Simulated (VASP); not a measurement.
# Si (I4_1/amd) in VASP: notebook

The runs below take Si through single point, with r2SCAN.

All numbers are computed with VASP 6.6.1; they aren't measurements. Logs are shortened: lines on timing, memory, paths and dates and some standing lists are left out, and cuts for length are marked.

## 1. The cell of the first run

The structure is tetragonal, space group I4_1/amd (No. 141). Conventional cell: a = 3.994 Å, b = 3.994 Å, c = 5.214 Å, α = 90.00°, β = 90.00°, γ = 90.00°. Si (site symmetry -4m2) has 4 Si at 2.38 Å within 3.2 Å.

## 2. Single point, r2SCAN (strain +0.040 along x and y, -0.040 along z)

Input file POSCAR:

```
Si
1.0
    0.0000000000      2.8240888000      2.6068512000
    2.8240888000      0.0000000000      2.6068512000
    2.8240888000      2.8240888000      0.0000000000
Si
2
Direct
    0.5000000000      0.5000000000      0.5000000000
    0.7500000000      0.7500000000      0.7500000000
```

Input file INCAR.step1:

```
ALGO     = Normal         # electronic algorithm
EDIFF    = 1E-5           # SCF threshold, eV
ENCUT    = 550            # plane-wave cutoff, eV
GGA      = PE             # functional
GGA_COMPAT= F            
ISMEAR   = 0              # smearing method
LASPH    = T              # aspherical terms in the spheres
LCHARG   = F              # write CHGCAR
LREAL    = F              # projectors in reciprocal space
LWAVE    = T              # write WAVECAR
NBANDS   = 11             # bands
NELM     = 120            # most SCF steps
PREC     = Accurate       # precision mode
SIGMA    = 0.05           # smearing width, eV
```

Input file INCAR.step2:

```
ALGO     = Normal         # electronic algorithm
EDIFF    = 1E-6           # SCF threshold, eV
ENCUT    = 550            # plane-wave cutoff, eV
GGA_COMPAT= F            
ISIF     = 2              # what is computed and relaxed
ISMEAR   = 0              # smearing method
ISTART   = 1            
LASPH    = T              # aspherical terms in the spheres
LCHARG   = F              # write CHGCAR
LMIXTAU  = T            
LREAL    = F              # projectors in reciprocal space
LWAVE    = F              # write WAVECAR
METAGGA  = R2SCAN         # meta-GGA
NBANDS   = 11             # bands
NELM     = 120            # most SCF steps
PREC     = Accurate       # precision mode
SIGMA    = 0.05           # smearing width, eV
```

Input file KPOINTS:

```
k-points
0
Gamma
  10 10 10
```

Potentials or basis: VASP PAW PBE potentials, release 64 (Si).

On the command line:

```sh
cat potpaw_PBE.64/Si/POTCAR > POTCAR
cp INCAR.step1 INCAR
mpirun -np 1 vasp_std > vasp.out
cp INCAR.step2 INCAR
mpirun -np 1 vasp_std > vasp.out
```

OUTCAR:

```text
EDIFF = 1E-6
   ENCUT = 550
   ISIF = 2
   ISMEAR = 0
   ISTART = 1
   LASPH = T
   LREAL = F
   METAGGA = R2SCAN
   NELM = 120
   PREC = Accurate

 ion  position               nearest neighbor table
   1  0.500  0.500  0.500-   2 2.38   2 2.38   2 2.38   2 2.38
   2  0.750  0.750  0.750-   1 2.38   1 2.38   1 2.38   1 2.38

  LATTYP: Found a body centered tetragonal cell.
 ALAT       =     3.9938646823
 C/A-ratio  =     1.3054279037

  Lattice vectors:

 A1 = (   0.0000000000,  -2.8240888000,  -2.6068512000)
 A2 = (   0.0000000000,   2.8240888000,  -2.6068512000)
 A3 = (   2.8240888000,   0.0000000000,   2.6068512000)

Analysis of symmetry for initial positions (statically):
=====================================================================
 Subroutine PRICEL returns:
 Original cell was already a primitive cell.

 Routine SETGRP: Setting up the symmetry group for a
 body centered tetragonal supercell.

 Subroutine GETGRP returns: Found 16 space group operations
 (whereof  8 operations were pure point group operations)
 out of a pool of 16 trial point group operations.

The static configuration has the point symmetry D_2d.
 The point group associated with its full space group is D_4h.

Analysis of symmetry for dynamics (positions and initial velocities):
=====================================================================
 Subroutine PRICEL returns:
 Original cell was already a primitive cell.

 Routine SETGRP: Setting up the symmetry group for a
 body centered tetragonal supercell.

 Subroutine GETGRP returns: Found 16 space group operations
 (whereof  8 operations were pure point group operations)
 out of a pool of 16 trial point group operations.

The dynamic configuration has the point symmetry D_2d.
 The point group associated with its full space group is D_4h.

 Subroutine INISYM returns: Found 16 space group operations
 (whereof  8 operations are pure point group operations),
 and found     1 'primitive' translations

----------------------------------------------------------------------------------------

                                     Primitive cell

  volume of cell :      41.5818

  direct lattice vectors                    reciprocal lattice vectors
     0.000000000  2.824088800  2.606851200    -0.177048257  0.177048257  0.191802279
     2.824088800  0.000000000  2.606851200     0.177048257 -0.177048257  0.191802279
     2.824088800  2.824088800  0.000000000     0.177048257  0.177048257 -0.191802279

  length of vectors
     3.843325478  3.843325478  3.993864682     0.315404954  0.315404954  0.315404954

  position of ions in fractional coordinates (direct lattice)
     0.500000000  0.500000000  0.500000000
     0.750000000  0.750000000  0.750000000

  ion indices of the primitive-cell ions
   primitive index   ion index
                 1           1
                 2           2

----------------------------------------------------------------------------------------

 KPOINTS: k-points

Automatic generation of k-mesh.
 Grid dimensions read from file:
 generate k-points for:   10   10   10

 Generating k-lattice:

  Cartesian coordinates                     Fractional coordinates (reciprocal lattice)
    -0.017704826  0.017704826  0.019180228     0.100000000  0.000000000  0.000000000
     0.017704826 -0.017704826  0.019180228     0.000000000  0.100000000  0.000000000
     0.017704826  0.017704826 -0.019180228     0.000000000  0.000000000  0.100000000

  Length of vectors
     0.031540495  0.031540495  0.031540495

  Shift w.r.t. Gamma in fractional coordinates (k-lattice)
     0.000000000  0.000000000  0.000000000

 Subroutine IBZKPT returns following result:
 ===========================================

 Found    102 irreducible k-points:

 Following reciprocal coordinates:
            Coordinates               Weight
  0.000000  0.000000  0.000000      1.000000
  0.100000 -0.000000  0.000000      8.000000
  0.200000 -0.000000  0.000000      8.000000
  0.300000  0.000000  0.000000      8.000000
  0.400000 -0.000000  0.000000      8.000000
  0.500000 -0.000000  0.000000      4.000000
[... 16 lines left out ...]
  0.300000  0.300000  0.000000      2.000000
  0.400000  0.300000  0.000000      8.000000
 [... further k-points ...]
   k-points           NKPTS =    102   k-points in BZ     NKDIM =    102   number of bands    NBANDS=     11
   number of dos      NEDOS =    301   number of ions     NIONS =      2
   total plane-waves  NPLWV =  28800
   dimension x,y,z NGX =    30 NGY =   30 NGZ =   32
   dimension x,y,z NGXF=    60 NGYF=   60 NGZF=   64
   ions per type =               2
   NGX,Y,Z   is equivalent  to a cutoff of  12.98, 12.98, 13.32 a.u.
   NGXF,Y,Z  is equivalent  to a cutoff of  25.95, 25.95, 26.64 a.u.
 SYSTEM =  unknown system
   PREC   = accura    normal or accurate (medium, high low for compatibility)
   ISTART =      1    job   : 0-new  1-cont  2-samecut
   ICHARG =      0    charge: 1-file 2-atom 10-const
   ISPIN  =      1    spin polarized calculation?
   LNONCOLLINEAR =      F non collinear calculations
   LSORBIT =      F    spin-orbit coupling
   LASPH  =      T    aspherical Exc in radial PAW
   ENCUT  =  550.0 eV  40.42 Ry    6.36 a.u.   7.35  7.35  7.64*2*pi/ulx,y,z
   NELM   =    120;   NELMIN=  2; NELMDL=  0     # of ELM steps
   EDIFF  = 0.1E-05   stopping-criterion for ELM
   LREAL  =      F    real-space projection
   EDIFFG = 0.1E-04   stopping-criterion for IOM
   NSW    =      0    number of steps for IOM
   IBRION =     -1    ionic relax: 0-MD 1-quasi-New 2-CG
   NFREE  =      0    steps in history (QN), initial steepest desc. (CG)
   ISIF   =      2    stress and relaxation
   ISYM   =      2    0-nonsym 1-usesym 2-fastsym
   POTIM  = 0.5000    time-step for ionic-motion
   TEBEG  =    0.0;   TEEND  =   0.0 temperature during run
   PSTRESS=    0.0 pullay stress
   NELECT =       8.0000    total number of electrons
   NUPDOWN=      -1.0000    fix difference up-down
   EMIN   =  10.00;   EMAX   =-10.00  energy-range for DOS
   EFERMI =   0.00;   METHOD = LEGACY
   ISMEAR =     0;   SIGMA  =   0.05  broadening in eV -4-tet -1-fermi 0-gaus
   EFERMI_NEDOS =   21; number of points for ismear=-14 and -15
   IALGO  =     38    algorithm
   IMIX   =      4    mixing-type and parameters
     AMIX     =   0.40;   BMIX     =  1.00
     AMIX_MAG =   1.60;   BMIX_MAG =  1.00
  volume/ion in A,a.u.               =      20.79       140.30
  Fermi-wavevector in a.u.,A,eV,Ry     =   0.945084  1.785950 12.152509  0.893184
  Thomas-Fermi vector in A             =   2.072952
   LORBIT       =      0    0 simple, 1 ext, 2 COOP (PROOUT), +10 PAW based schemes
   METAGGA = R2SCAN    functional components
   LHFCALC =     F    Hartree Fock is set to
   AEXX    =    0.0000 exact exchange contribution
   IVDW    =     0    specifies the selected vdW correction
   LEPSILON=     F    determine dielectric tensor
   LRPA    =     F    only Hartree local field effects (RPA)
 non-spin polarized calculation
 Gauss-broadening in eV      SIGMA  =   0.05
  energy-cutoff  :      550.00
  volume of cell :       41.58
 maximum number of plane-waves:      1234
 NGX is ok and might be reduce to    30

 number of electron       8.0000000 magnetization

 Free energy of the ion-electron system (eV)
  ---------------------------------------------------
  ext. energy  EPLUGINS =         0.00000000
  ---------------------------------------------------
  free energy    TOTEN  =       -17.48291965 eV

  energy without entropy =      -17.48284462  energy(sigma->0) =      -17.48288213

 E-fermi :   5.7056     XC(G=0):  -9.7114

 val. band max:        5.4056902633   @ k =   0.1000  -0.0000   0.0000
 cond. band min:       5.7152320330   @ k =   0.4000   0.4000   0.0000
 fundamental gap:      0.3095417697
 Fermi energy:         5.7055761721

 k-point     1 :       0.0000    0.0000    0.0000
  band No.  band energies     occupation
      1      -6.8920      2.00000
      2       5.1929      2.00000
      3       5.1929      2.00000
      4       5.7335      0.43046
      5       7.9133      0.00000
      6       8.2520      0.00000
      7       8.2520      0.00000
      8       8.8186      0.00000
      9      12.7674      0.00000
     10      13.9084      0.00000
     11      14.0965      0.00000

 k-point     2 :       0.1000   -0.0000    0.0000
  band No.  band energies     occupation
      1      -6.7581      2.00000
      2       4.1805      2.00000
      3       4.9692      2.00000
      4       5.4057      2.00000
      5       7.9935      0.00000
      6       8.4514      0.00000
      7       8.5315      0.00000
      8       9.7976      0.00000
      9      12.5366      0.00000
     10      13.6350      0.00000
     11      14.4413      0.00000

 k-point     3 :       0.2000   -0.0000    0.0000
  band No.  band energies     occupation
      1      -6.3632      2.00000
      2       2.3075      2.00000
      3       4.5260      2.00000
      4       5.0399      2.00000
      5       7.6706      0.00000
      6       8.9391      0.00000
      7       9.0036      0.00000
      8      11.6212      0.00000
      9      12.5278      0.00000
     10      13.1320      0.00000
     11      15.2201      0.00000

 k-point     4 :       0.3000    0.0000    0.0000
  band No.  band energies     occupation
      1      -5.7357      2.00000
      2       0.4890      2.00000
      3       4.1230      2.00000
      4       4.7400      2.00000
      5       7.2787      0.00000
      6       8.9517      0.00000
      7       9.4305      0.00000
      8      13.1063      0.00000
      9      13.4514      0.00000
     10      13.5374      0.00000
     11      15.0614      0.00000
[... 239 lines left out ...]
 k-point    22 :      -0.2000    0.2000    0.0000
  band No.  band energies     occupation
      1      -5.5699      2.00000
      2       0.9070      2.00000
      3       2.6760      2.00000
      4       4.1192      2.00000
      5       8.0249      0.00000
      6       9.6673      0.00000
      7      10.3634      0.00000
      8      11.5701      0.00000
      9      11.7225      0.00000
     10      15.8681      0.00000
     11      16.4588      0.00000

 k-point    23 :       0.3000    0.3000    0.0000
  band No.  band energies     occupation
      1      -5.1694      2.00000
      2       1.1709      2.00000
      3       2.7706      2.00000
      4       2.7706      2.00000
      5       5.9944      0.00000
      6       8.1075      0.00000
      7      12.3535      0.00000
      8      12.3535      0.00000
      9      14.7615      0.00000
     10      15.2381      0.00000
     11      19.0399      0.00000

 k-point    24 :       0.4000    0.3000    0.0000
  band No.  band energies     occupation
      1      -4.5089      2.00000
      2       0.0439      2.00000
      3       2.3114      2.00000
      4       2.5301      2.00000
      5       6.1837      0.00000
      6       7.6884      0.00000
      7      12.6474      0.00000
      8      12.7201      0.00000
      9      16.1127      0.00000
     10      16.8203      0.00000
     11      18.4361      0.00000

 [... further k-points ...]
[... 5 lines left out ...]
  --------------------------------------------------------------------------------------
  -------------------------------------------------------------------------------------
  Total       -1.4563456     -1.4563456      0.4599824      0.0000000      0.0000000      0.0000000
  in kB      -56.1141108    -56.1141108     17.7234741      0.0000000      0.0000000      0.0000000
  external PRESSURE =     -31.5015825 kB  Pullay stress =       0.0000000 kB

 VOLUME and BASIS-vectors are now :
 -----------------------------------------------------------------------------
  energy-cutoff  :      550.00
  volume of cell :       41.58
      direct lattice vectors                 reciprocal lattice vectors
     0.000000000  2.824088800  2.606851200    -0.177048257  0.177048257  0.191802279
     2.824088800  0.000000000  2.606851200     0.177048257 -0.177048257  0.191802279
     2.824088800  2.824088800  0.000000000     0.177048257  0.177048257 -0.191802279

 POSITION                                       TOTAL-FORCE (eV/Angst)
 -----------------------------------------------------------------------------------
      2.82409      2.82409      2.60685         0.000000      0.000000     -0.000000
      4.23613      4.23613      3.91028        -0.000000     -0.000000      0.000000
 -----------------------------------------------------------------------------------
    total drift:                                0.000000     -0.000000     -0.000000

  FREE ENERGIE OF THE ION-ELECTRON SYSTEM (eV)
  ---------------------------------------------------
  free  energy   TOTEN  =       -17.4829196460 eV

  energy  without entropy=      -17.4828446186  energy(sigma->0) =      -17.48288213
```

Wall time 3 min (1 thread of Intel Xeon 8481C, shared host); peak memory 0.19 GiB.

What came out:

```yaml
Free_energy: -17.4829 eV
Pressure: -3.2 GPa
Band_gap_on_the_k_mesh: zero (bands 4 and 5 overlap by 0.02 eV)
```

Caveat: the cell differs from its parent crystal (strain +0.040 along x and y, -0.040 along z); the stress differs along the axes, from -6 to 2 GPa; semilocal functionals underestimate gaps, and a narrow one can read as zero; the PAW data sets were made with another functional, which shifts forces and pressure a little.

## 3. Single point, r2SCAN (strain +0.080 along x and y, +0.000 along z)

Input file POSCAR:

```
Si
1.0
    0.0000000000      2.9327076000      2.7154700000
    2.9327076000      0.0000000000      2.7154700000
    2.9327076000      2.9327076000      0.0000000000
Si
2
Direct
    0.5000000000      0.5000000000      0.5000000000
    0.7500000000      0.7500000000      0.7500000000
```

Input file INCAR.step1:

```
  PREC = Accurate
  ENCUT = 550
  ISMEAR = 0
  SIGMA = 0.05
  LREAL = False
  LASPH = True
  NELM = 120
  NBANDS = 11
  GGA = PE
  ALGO = Normal
  EDIFF = 1E-5
  LWAVE = True
  LCHARG = False
  GGA_COMPAT = False
```

Input file INCAR.step2:

```
  PREC = Accurate
  ENCUT = 550
  EDIFF = 1E-6
  ISMEAR = 0
  SIGMA = 0.05
  LREAL = False
  LASPH = True
  NELM = 120
  ALGO = Normal
  ISIF = 2
  LWAVE = False
  LCHARG = False
  METAGGA = R2SCAN
  LMIXTAU = True
  NBANDS = 11
  ISTART = 1
  GGA_COMPAT = False
```

Input file KPOINTS:

```
regular mesh
0
Gamma
  10 10 10
```

Potentials or basis: VASP PAW PBE potentials, release 64 (Si).

On the command line:

```sh
cat potpaw_PBE.64/Si/POTCAR > POTCAR
cp INCAR.step1 INCAR
mpirun -np 1 vasp_std > vasp.out
cp INCAR.step2 INCAR
mpirun -np 1 vasp_std > vasp.out
```

It took 76 s on 1 thread of Intel Xeon 8481C, shared host; peak memory 0.2 GiB.

The run converged. Its results:

- Free energy: -17.2538 eV
- Pressure: -10.6 GPa
- Band gap on the k mesh: 0.22 eV (least direct gap 1.78 eV)

Stress tensor (GPa, compression positive):
```
-12.85   0.00   0.00
  0.00 -12.85   0.00
  0.00   0.00  -5.99
```

Levels at points of the mesh, in eV from the valence-band top:
```csv
k point,band 2,band 3,band 4,band 5,band 6,band 7
"(0.00, 0.00, 0.00)",-0.49,-0.49,0.00,1.78,2.14,2.48
"(0.50, 0.00, 0.00)",-6.93,-1.77,-1.15,0.83,3.05,3.67
"(0.50, 0.50, 0.00)",-7.76,-3.28,-3.28,0.46,0.46,9.14
"(0.50, 0.00, 0.50)",-8.14,-2.75,-2.75,1.04,1.04,8.77
```

Caveat: the cell differs from its parent crystal (strain +0.080 along x and y, +0.000 along z); the stress differs along the axes, from -13 to -6 GPa; the PAW data sets were made with another functional, which shifts forces and pressure a little. A k mesh can miss the band edges.

## 4. Single point, r2SCAN (strain -0.080 along x and y, +0.080 along z)

Input file POSCAR:

```
Si
1.0
    0.0000000000      2.4982324000      2.9327076000
    2.4982324000      0.0000000000      2.9327076000
    2.4982324000      2.4982324000      0.0000000000
Si
2
Direct
    0.5000000000      0.5000000000      0.5000000000
    0.7500000000      0.7500000000      0.7500000000
```

Input file INCAR.step1:

```
PREC = Accurate ; ENCUT = 550
ISMEAR = 0 ; SIGMA = 0.05
LREAL = F ; LASPH = T
NELM = 120 ; NBANDS = 11
GGA = PE ; ALGO = Normal
EDIFF = 1E-5 ; LWAVE = T
LCHARG = F ; GGA_COMPAT = F
```

Input file INCAR.step2:

```
PREC = Accurate ; ENCUT = 550
EDIFF = 1E-6 ; ISMEAR = 0
SIGMA = 0.05 ; LREAL = F
LASPH = T ; NELM = 120
ALGO = Normal ; ISIF = 2
LWAVE = F ; LCHARG = F
METAGGA = R2SCAN ; LMIXTAU = T
NBANDS = 11 ; ISTART = 1
GGA_COMPAT = F
```

Input file KPOINTS:

```
Automatic mesh
0
Gamma
  10 10 10
```

On the command line:

```sh
cat potpaw_PBE.64/Si/POTCAR > POTCAR
cp INCAR.step1 INCAR
mpirun -np 1 vasp_std > vasp.out
cp INCAR.step2 INCAR
mpirun -np 1 vasp_std > vasp.out
```

Run time: 3.4 min. Hardware: 1 thread of Intel Xeon 8481C, shared host; peak memory 0.18 GiB.

The run converged. Its results:

```
Free energy            : -17.1855 eV
Pressure               : 10.0 GPa
Band gap on the k mesh : zero (bands 4 and 5 overlap by 0.37 eV)
```

Stress tensor (GPa, compression positive):
```
17.13  0.00  0.00
 0.00 17.13  0.00
 0.00  0.00 -4.39
```

Levels at points of the mesh, in eV from the Fermi level:
| k point | band 2 | band 3 | band 4 | band 5 | band 6 | band 7 |
| --- | --- | --- | --- | --- | --- | --- |
| (0.00, 0.00, 0.00) | -1.38 | 0.15 | 0.15 | 2.35 | 2.35 | 2.92 |
| (0.50, 0.00, 0.00) | -8.10 | -2.67 | -0.72 | 0.71 | 3.72 | 3.93 |
| (0.50, 0.50, 0.00) | -9.59 | -2.63 | -2.63 | 1.36 | 1.36 | 10.93 |
| (0.50, 0.00, 0.50) | -8.45 | -4.02 | -4.02 | -0.05 | -0.05 | 9.06 |

Caveat: the cell differs from its parent crystal (strain -0.080 along x and y, +0.080 along z); the stress differs along the axes, from -4 to 17 GPa; semilocal functionals underestimate gaps, and a narrow one can read as zero; the PAW data sets were made with another functional, which shifts forces and pressure a little.

## 5. Overview

| cell | gap on the mesh (eV) | pressure (GPa) |
| --- | --- | --- |
| a = 3.843, b = 3.843, c = 3.994 Å, angles 58.7, 58.7, 62.6°, 2 atoms | none | -3.2 |
| a = 3.997, b = 3.997, c = 4.147 Å, angles 58.7, 58.7, 62.5°, 2 atoms | 0.22 | -10.6 |
| a = 3.853, b = 3.853, c = 3.533 Å, angles 62.7, 62.7, 54.6°, 2 atoms | none | 10.0 |

Alike in all rows: task single point; level r2SCAN; potentials or basis VASP PAW PBE potentials, release 64 (Si); no spin polarisation; k mesh 10 × 10 × 10; cutoff (eV) 550; smearing gaussian 0.05 eV.

Caveats: the PAW data sets were made with another functional, which shifts forces and pressure a little; semilocal functionals underestimate gaps, and a narrow one can read as zero (at least some runs); the stress differs along the axes, from -6 to 2 GPa (at least some runs); the stress differs along the axes, from -13 to -6 GPa (at least some runs); the stress differs along the axes, from -4 to 17 GPa (at least some runs).

Total energies depend on the potentials used, so only differences within one code and one set of settings carry meaning.

The gap in the log of VASP goes by the Fermi energy; the results here count the filled bands.